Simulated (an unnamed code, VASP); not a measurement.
## HfO2: VASP beside the unnamed code

```
CELL_PARAMETERS angstrom
0.00000 2.52192 2.52192
2.52192 0.00000 2.52192
2.52192 2.52192 0.00000
ATOMIC_POSITIONS crystal
Hf 0.00000 0.00000 0.00000
O 0.25000 0.25000 0.25000
O 0.75000 0.75000 0.75000
```

Alike in both runs: functional PBEsol; k mesh 7 × 7 × 7; no spin polarisation.

The unnamed code relaxed the structure, and its values are those at the end. VASP's run is a single point on that final structure, the one shown.

|  | VASP | unnamed code |
| --- | --- | --- |
| version | VASP 6.6.1 | unnamed code |
| potentials or method | VASP PAW PBE potentials, release 64 (Hf_pv, O), cutoff 600 eV | plane waves, PAW |
| occupations | gaussian, width 0.01 eV | fixed |
| valence electrons in the cell | 22 | 38 |

```csv
,VASP,unnamed code,unnamed code less VASP
pressure (GPa),-3.9,0.0,+3.89
```

VASP's potentials were made for PBE, not for PBEsol. One of these differences is far larger than is usual between the two programs; its cause wasn't traced. VASP's potentials hold 22 valence electrons a cell and the unnamed code's 38, so a difference there can come from the potentials and not from the codes.

Neither program's run includes spin-orbit coupling.
